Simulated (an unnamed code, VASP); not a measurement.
C: VASP beside the unnamed code

```
C
1.0
     2.46527    0.00000    0.00000
    -1.23263    2.13498    0.00000
     0.00000    0.00000   23.92229
C
4
Cartesian
  -0.0354 0.0354 13.6634
  0.0000 0.0000 10.2589
  0.0000 1.4233 10.2584
  1.2326 0.7117 13.6638
```

Alike in both runs: task single point; functional PBE; dispersion D3(BJ); k mesh 24 × 24 × 2; occupations gaussian, width 0.15 eV; no spin polarisation.

|  | VASP | unnamed code |
| --- | --- | --- |
| version | VASP 6.6.1 | unnamed code |
| potentials or method | VASP PAW PBE potentials, release 64 (C) | scalar-relativistic, plane waves, PAW |
| plane-wave cutoff (eV) | 600 | 420 |
| valence electrons in the cell | 16 | 16 |

The unnamed code gave:

* gap on the k mesh at the Fermi level (eV): none
* rms of the force components (eV/Å): 1.149

What did VASP give for the same quantities?

gap on the k mesh at the Fermi level (eV): none; rms of the force components (eV/Å): 1.151.

Atom by atom the forces differ by 0.002 eV/Å (rms over components). A gap of «none» marks a metal or a gap that the smearing closes.

Time and hardware:

|  | VASP | unnamed code |
| --- | --- | --- |
| wall time | not given | 45 s |
| run on | 1 core | 1 thread |
| processor | Intel Xeon Platinum 8488C (Sapphire Rapids) | Intel Xeon 6975P-C (Granite Rapids) |
| launch command | `mpirun -np 1 vasp_std > vasp.out` | `dft run input.yaml --threads 1 --pin off --max-ram 2560MiB --backend cpu --events-out ev --progress --plain --runs-dir out` |

Each run was timed once on a host shared with other jobs, which can slow it. A time includes anything else that the run computed. The unnamed code was a development build. These times show the scale of the cost.
